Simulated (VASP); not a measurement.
# H in VASP: further runs

H is run at these levels: PBE, PBEsol; tasks: single point, relaxation of cell and atoms.

Everything below comes from runs of VASP 6.6.1. Logs are shortened: lines on timing, memory, paths and dates and some standing lists are left out, and cuts for length are marked.

## 1. The cell of the first run

It takes space group I4/mmm (No. 139, tetragonal). The conventional cell has a = 3.428 Å, b = 3.428 Å, c = 4.171 Å, α = 90.00°, β = 90.00°, γ = 90.00°. H (site symmetry 4mm) has 1 H at 0.75 Å within 1.0 Å.

## 2. Single point, PBE (12.25 Å³/atom)

INCAR reads:

```
SYSTEM = H
PREC = Accurate ; ENCUT = 520
EDIFF = 1E-6 ; ISMEAR = -1
SIGMA = 0.05 ; LREAL = .False.
LASPH = .True. ; NELM = 100
ALGO = Normal ; ISIF = 2
LWAVE = .False. ; LCHARG = .False.
GGA = PE ; NBANDS = 8
```

KPOINTS reads:

```
Automatic mesh
0
Gamma
  11 11 11
  0 0 0
```

POSCAR reads:

```
H
1.0
   -1.7137940552      1.7137940552      2.0855622805
    1.7137940552     -1.7137940552      2.0855622805
    1.7137940552      1.7137940552     -2.0855622805
H
2
Direct
    0.0901377100      0.0901377100      0.0000000000
    0.9098622900      0.9098622900      0.0000000000
```

Potentials or basis: VASP PAW PBE potentials, release 64 (H).

Command:

```console
$ cat potpaw_PBE.64/H/POTCAR > POTCAR
$ mpirun -np 1 vasp_std > vasp.out
```

OUTCAR:

```text
SYSTEM = H
   PREC = Accurate
   ENCUT = 520
   EDIFF = 1E-6
   ISMEAR = -1
   LREAL = .False.
   LASPH = .True.
   NELM = 100
   ISIF = 2
   GGA = PE

 ion  position               nearest neighbor table
   1  0.090  0.090  0.000-   2 0.75
   2  0.910  0.910  0.000-   1 0.75

  LATTYP: Found a body centered tetragonal cell.
 ALAT       =     3.4275881104
 C/A-ratio  =     1.2169270130

  Lattice vectors:

 A1 = (  -1.7137940552,   1.7137940552,   2.0855622805)
 A2 = (   1.7137940552,  -1.7137940552,   2.0855622805)
 A3 = (   1.7137940552,   1.7137940552,  -2.0855622805)

Analysis of symmetry for initial positions (statically):
=====================================================================
 Subroutine PRICEL returns:
 Original cell was already a primitive cell.

 Routine SETGRP: Setting up the symmetry group for a
 body centered tetragonal supercell.

 Subroutine GETGRP returns: Found 16 space group operations
 (whereof 16 operations were pure point group operations)
 out of a pool of 16 trial point group operations.

The static configuration has the point symmetry D_4h.

Analysis of symmetry for dynamics (positions and initial velocities):
=====================================================================
 Subroutine PRICEL returns:
 Original cell was already a primitive cell.

 Routine SETGRP: Setting up the symmetry group for a
 body centered tetragonal supercell.

 Subroutine GETGRP returns: Found 16 space group operations
 (whereof 16 operations were pure point group operations)
 out of a pool of 16 trial point group operations.

The dynamic configuration has the point symmetry D_4h.

 Subroutine INISYM returns: Found 16 space group operations
 (whereof 16 operations are pure point group operations),
 and found     1 'primitive' translations

----------------------------------------------------------------------------------------

                                     Primitive cell

  volume of cell :      24.5019

  direct lattice vectors                    reciprocal lattice vectors
    -1.713794055  1.713794055  2.085562281     0.000000000  0.291750341  0.239743500
     1.713794055 -1.713794055  2.085562281     0.291750341  0.000000000  0.239743500
     1.713794055  1.713794055 -2.085562281     0.291750341  0.291750341  0.000000000

  length of vectors
     3.197459953  3.197459953  3.197459953     0.377617806  0.377617806  0.412597289

  position of ions in fractional coordinates (direct lattice)
[... 77 lines left out ...]
   ENCUT  =  520.0 eV  38.22 Ry    6.18 a.u.   5.95  5.95  5.95*2*pi/ulx,y,z
   NELM   =    100;   NELMIN=  2; NELMDL= -5     # of ELM steps
   EDIFF  = 0.1E-05   stopping-criterion for ELM
   LREAL  =      F    real-space projection
   EDIFFG = 0.1E-04   stopping-criterion for IOM
   NSW    =      0    number of steps for IOM
   IBRION =     -1    ionic relax: 0-MD 1-quasi-New 2-CG
   NFREE  =      0    steps in history (QN), initial steepest desc. (CG)
   ISIF   =      2    stress and relaxation
   ISYM   =      2    0-nonsym 1-usesym 2-fastsym
   POTIM  = 0.5000    time-step for ionic-motion
   TEBEG  =    0.0;   TEEND  =   0.0 temperature during run
   PSTRESS=    0.0 pullay stress
   NELECT =       2.0000    total number of electrons
   NUPDOWN=      -1.0000    fix difference up-down
   EMIN   =  10.00;   EMAX   =-10.00  energy-range for DOS
   EFERMI =   0.00;   METHOD = LEGACY
   ISMEAR =    -1;   SIGMA  =   0.05  broadening in eV -4-tet -1-fermi 0-gaus
   EFERMI_NEDOS =   21; number of points for ismear=-14 and -15
   IALGO  =     38    algorithm
   IMIX   =      4    mixing-type and parameters
     AMIX     =   0.40;   BMIX     =  1.00
     AMIX_MAG =   1.60;   BMIX_MAG =  1.00
  volume/ion in A,a.u.               =      12.25        82.67
  Fermi-wavevector in a.u.,A,eV,Ry     =   0.710152  1.341993  6.861635  0.504316
  Thomas-Fermi vector in A             =   1.796923
   LORBIT       =      0    0 simple, 1 ext, 2 COOP (PROOUT), +10 PAW based schemes
   GGA     = PE    functional components
   LHFCALC =     F    Hartree Fock is set to
   AEXX    =    0.0000 exact exchange contribution
   IVDW    =     0    specifies the selected vdW correction
   LEPSILON=     F    determine dielectric tensor
   LRPA    =     F    only Hartree local field effects (RPA)
 non-spin polarized calculation
  energy-cutoff  :      520.00
  volume of cell :       24.50
 maximum number of plane-waves:       680
   NGX = 11   NGY = 11   NGZ = 11

 number of electron       2.0000000 magnetization

 Free energy of the ion-electron system (eV)
  ---------------------------------------------------
  ext. energy  EPLUGINS =         0.00000000
  ---------------------------------------------------
  free energy    TOTEN  =        -6.78413537 eV

  energy without entropy =       -6.78413537  energy(sigma->0) =       -6.78413537

 E-fermi :  -7.2297     XC(G=0):  -5.2573

 val. band max:       -8.2255633571   @ k =  -0.4545   0.4545   0.4545
 cond. band min:       0.7804269625   @ k =   0.4545   0.0000   0.0000
 fundamental gap:      9.0059903197
 Fermi energy:        -7.2296750910

 k-point     1 :       0.0000    0.0000    0.0000
  band No.  band energies     occupation
      1     -10.4439      2.00000
      2       5.1621      0.00000
      3       8.5129      0.00000
      4      14.9194      0.00000
      5      14.9194      0.00000
      6      16.9607      0.00000
      7      16.9607      0.00000
      8      18.4605      0.00000
[... 243 lines left out ...]
 k-point    24 :      -0.1818    0.1818    0.0000
  band No.  band energies     occupation
      1     -10.0221      2.00000
      2       4.2407      0.00000
      3       7.3735      0.00000
      4      12.8517      0.00000
      5      13.5087      0.00000
      6      14.0164      0.00000
      7      17.1599      0.00000
      8      19.4918      0.00000

 [... further k-points ...]
[... 5 lines left out ...]
  --------------------------------------------------------------------------------------
  -------------------------------------------------------------------------------------
  Total        0.0186390      0.0186390     -0.0380813      0.0000000      0.0000000      0.0000000
  in kB        1.2188016      1.2188016     -2.4901297      0.0000000      0.0000000      0.0000000
  external PRESSURE =      -0.0175088 kB  Pullay stress =       0.0000000 kB

 VOLUME and BASIS-vectors are now :
 -----------------------------------------------------------------------------
  energy-cutoff  :      520.00
  volume of cell :       24.50
      direct lattice vectors                 reciprocal lattice vectors
    -1.713794055  1.713794055  2.085562281     0.000000000  0.291750341  0.239743500
     1.713794055 -1.713794055  2.085562281     0.291750341  0.000000000  0.239743500
     1.713794055  1.713794055 -2.085562281     0.291750341  0.291750341  0.000000000

 POSITION                                       TOTAL-FORCE (eV/Angst)
 -----------------------------------------------------------------------------------
      0.00000      0.00000      0.37598        -0.000000     -0.000000     -0.074086
      0.00000      0.00000      3.79515         0.000000      0.000000      0.074086
 -----------------------------------------------------------------------------------
    total drift:                               -0.000000      0.000000      0.000000

  FREE ENERGIE OF THE ION-ELECTRON SYSTEM (eV)
  ---------------------------------------------------
  free  energy   TOTEN  =        -6.7841353652 eV

  energy  without entropy=       -6.7841353652  energy(sigma->0) =       -6.78413537
```

OSZICAR:

```text
N       E                     dE             d eps       ncg     rms          rms(c)
DAV:   1    -0.705423436689E+01   -0.70542E+01   -0.43621E+02  2016   0.156E+02
DAV:   2    -0.734492012086E+01   -0.29069E+00   -0.29069E+00  2712   0.961E+00
DAV:   3    -0.734526808630E+01   -0.34797E-03   -0.34797E-03  2248   0.319E-01
DAV:   4    -0.734526850638E+01   -0.42008E-06   -0.42010E-06  3144   0.119E-02
DAV:   5    -0.734526850658E+01   -0.19458E-09   -0.19805E-09  2288   0.164E-04    0.438E+00
DAV:   6    -0.696190228942E+01    0.38337E+00   -0.20349E-01  2144   0.133E+00    0.240E+00
DAV:   7    -0.678070308040E+01    0.18120E+00   -0.45090E-01  2256   0.209E+00    0.276E-01
DAV:   8    -0.678511530647E+01   -0.44122E-02   -0.86291E-03  2176   0.351E-01    0.177E-01
DAV:   9    -0.678411759152E+01    0.99771E-03   -0.25006E-03  2600   0.170E-01    0.124E-02
DAV:  10    -0.678412882133E+01   -0.11230E-04   -0.38917E-05  2328   0.373E-02    0.350E-03
DAV:  11    -0.678413476916E+01   -0.59478E-05   -0.41992E-06  2200   0.131E-02    0.244E-03
DAV:  12    -0.678413536523E+01   -0.59607E-06   -0.95214E-08  2992   0.193E-03
   1 F= -.67841354E+01 E0= -.67841354E+01  d E =-.393519E-10
```

It took 12 s on 1 thread of Intel Xeon 6975P-C (Granite Rapids), shared host; peak memory 0.13 GiB.

Results:

| Property | Result |
| --- | --- |
| Free energy | -6.7841 eV |
| Pressure | 0.0 GPa |
| Largest force | 0.074 eV/Å |
| Band gap on the k mesh | 9.01 eV (least direct gap 9.76 eV) |

Forces in eV/Å, atoms in the order of the input:
```
H    0.000  0.000 -0.074
H    0.000  0.000  0.074
```

Stress tensor (GPa, compression positive):
```
 0.12  0.00  0.00
 0.00  0.12  0.00
 0.00  0.00 -0.25
```

Levels at points of the mesh, in eV from the valence-band top:
```
           k point  band 1  band 2  band 3  band 4  band 5
(0.00, 0.00, 0.00)   -2.22   13.39   16.74   23.14   23.14
```

Caveat: this functional lacks dispersion, which holds the molecules together, so the pressure and a relaxed volume are unreliable. A k mesh can miss the band edges.

## 3. Single point, PBEsol (atoms moved at random)

INCAR reads:

```
SYSTEM = H
PREC = Accurate
ENCUT = 520
EDIFF = 1E-7
ISMEAR = 0
SIGMA = 0.1
LREAL = .FALSE.
LASPH = .TRUE.
NELM = 80
ALGO = Normal
ISIF = 2
LWAVE = .FALSE.
LCHARG = .TRUE.
GGA = PS
LELF = .TRUE.
LVHAR = .TRUE.
NBANDS = 8
```

KPOINTS reads:

```
Automatic mesh
0
G
  10 10 11
  0 0 0
```

POSCAR reads:

```
H
1.0
    3.3267016767      0.0542321915      0.0051624724
   -0.4424664353      3.3118400763      0.0035800377
   -1.4382044731     -1.6797016394      2.4863759317
H
2
Direct
    0.0514646424      0.1140430366      0.9852171226
    0.8807323576      0.9318059634      0.9742138774
```

Potentials or basis: VASP PAW PBE potentials, release 64 (H).

Command:

```console
$ cat potpaw_PBE.64/H/POTCAR > POTCAR
$ mpirun -np 1 vasp_std > vasp.out
```

Wall time 2.2 min (1 thread of Intel Xeon 6975P-C (Granite Rapids), shared host); peak memory 0.21 GiB.

Results (log left out):

| Quantity | Value |
| --- | --- |
| Free energy | -6.5276 eV |
| Pressure | -0.1 GPa |
| Largest force | 0.006 eV/Å |
| Band gap on the k mesh | 8.81 eV (least direct gap 9.42 eV) |

Forces on the atoms (eV/Å):
```
H    0.005  0.004 -0.001
H   -0.005 -0.004  0.001
```

Levels at points of the mesh, in eV from the valence-band top:
```
           k point  band 1  band 2  band 3  band 4  band 5
(0.00, 0.00, 0.00)   -1.85   12.70   16.07   21.92   21.93
(0.50, 0.00, 0.00)   -0.61    8.93   16.03   17.54   19.33
(0.00, 0.50, 0.00)   -0.60    8.81   16.01   17.82   19.31
(0.50, 0.50, 0.00)   -0.41   10.62   13.35   15.42   17.72
```

Caveat: the cell differs from its parent crystal (atoms moved at random); this functional lacks dispersion, which holds the molecules together, so the pressure and a relaxed volume are unreliable; the PAW data sets were made with another functional, which shifts forces and pressure a little. A k mesh can miss the band edges.

## 4. Relaxation of cell and atoms, PBEsol (atoms moved at random)

INCAR reads:

```
PREC = Accurate ; ENCUT = 600
EDIFF = 1E-6 ; ISMEAR = 0
SIGMA = 0.1 ; LREAL = False
LASPH = True ; NELM = 60
ALGO = Normal ; ISIF = 3
LWAVE = False ; LCHARG = False
GGA = PS ; IBRION = 2
NSW = 80 ; EDIFFG = -0.005
```

KPOINTS reads:

```
regular mesh
0
Gamma
  10 10 11
```

POSCAR reads:

```
H
1.0
    3.1559298000      0.0000000000      0.0000000000
   -0.4706259817      3.1206416148      0.0000000000
   -1.3426519094     -1.5603208076      2.3921909895
H
2
Direct
    0.0408070000      0.1163320000      0.9971720000
    0.8913900000      0.9295170000      0.9622590000
```

Command:

```console
$ cat potpaw_PBE.64/H/POTCAR > POTCAR
$ mpirun -np 1 vasp_std > vasp.out
```

Wall time 8.5 min (1 thread of Intel Xeon 6975P-C (Granite Rapids), shared host); peak memory 0.2 GiB.

The run converged. Its results:

```
Free energy                           : -6.5276 eV
Relaxed volume                        : 12.68 Å³/atom
Relaxed cell                          : a = 3.282 Å, b = 3.202 Å, c = 3.279 Å, α = 116.24°, β = 116.30°, γ = 97.37°
Space group after relaxing (to 0.1 Å) : C2/m (No. 12)
Pressure after relaxing               : 0.0 GPa
Largest force after relaxing          : 0.003 eV/Å
Band gap on the k mesh                : 8.73 eV (least direct gap 9.34 eV)
```

Forces in eV/Å, atoms in the order of the input:
```
H    0.003  0.001 -0.001
H   -0.003 -0.001  0.001
```

Final structure:
```yaml
crystal:
  lattice:
    - [3.28218, 0.03990, -0.01135]
    - [-0.44936, 3.17050, -0.03899]
    - [-1.42471, -1.63603, 2.45931]
  atoms:
    - { symbol: H, position: [0.05436, 0.12125, 0.98913] }
    - { symbol: H, position: [0.87784, 0.92460, 0.97030] }
```

Levels at points of the mesh, in eV from the valence-band top:
| k point | band 1 | band 2 | band 3 | band 4 | band 5 |
| --- | --- | --- | --- | --- | --- |
| (0.00, 0.00, 0.00) | -2.16 | 13.08 | 16.42 | 22.51 | 22.58 |
| (0.50, 0.00, 0.00) | -0.74 | 8.73 | 16.42 | 18.07 | 19.76 |
| (0.00, 0.50, 0.00) | -0.61 | 8.73 | 16.26 | 18.15 | 19.40 |
| (0.50, 0.50, 0.00) | -0.50 | 10.49 | 13.55 | 15.68 | 18.18 |

Caveat: the cell differs from its parent crystal (atoms moved at random); this functional lacks dispersion, which holds the molecules together, so the pressure and a relaxed volume are unreliable; the PAW data sets were made with another functional, which shifts forces and pressure a little.

## 5. Single point, PBEsol

This run uses another cell than the first one, of 11.78 Å³/atom.

INCAR reads:

```
PREC     = Accurate       # precision mode
ENCUT    = 500            # plane-wave cutoff, eV
EDIFF    = 1E-6           # SCF threshold, eV
ISMEAR   = -1             # smearing method
SIGMA    = 0.05           # smearing width, eV
LREAL    = False          # projectors in reciprocal space
LASPH    = True           # aspherical terms in the spheres
NELM     = 120            # most SCF steps
ALGO     = Normal         # electronic algorithm
ISIF     = 2              # what is computed and relaxed
LWAVE    = False          # write WAVECAR
LCHARG   = False          # write CHGCAR
GGA      = PS             # functional
NBANDS   = 8              # bands
GGA_COMPAT= False
```

KPOINTS reads:

```
Automatic mesh
0
Gamma
  7 7 7
```

POSCAR reads:

```
H
1.0
   -1.6915344700      1.6915344700      2.0584739900
    1.6915344700     -1.6915344700      2.0584739900
    1.6915344700      1.6915344700     -2.0584739900
H
2
Direct
    0.0801990000      0.0898040000     -0.0017680000
    0.9071670000      0.9047680000     -0.0093650000
```

Command:

```console
$ cat potpaw_PBE.64/H/POTCAR > POTCAR
$ mpirun -np 1 vasp_std > vasp.out
```

Wall time 23 s (1 thread of Intel Xeon Platinum 8259CL at 2.50GHz (Skylake/Cascade Lake), shared host); peak memory 0.14 GiB.

It converged, with:

- Free energy: -6.5005 eV
- Pressure: 2.2 GPa
- Largest force: 1.388 eV/Å
- Band gap on the k mesh: 9.16 eV (least direct gap 9.92 eV)

Forces on the atoms (eV/Å):
```
H    0.062 -0.014  1.387
H   -0.062  0.014 -1.387
```

Stress tensor (GPa, compression positive):
```
-0.10  0.00  0.30
 0.00 -0.11 -0.07
 0.30 -0.07  6.67
```

Levels at points of the mesh, in eV from the valence-band top:
```
           k point  band 1  band 2  band 3  band 4  band 5  band 6
(0.00, 0.00, 0.00)   -2.30   13.56   17.50   23.55   23.55   25.69
```

Caveat: the stress differs along the axes, from -0 to 7 GPa; this functional lacks dispersion, which holds the molecules together, so the pressure and a relaxed volume are unreliable; the PAW data sets were made with another functional, which shifts forces and pressure a little.

(Continued in part 2 of 2.)
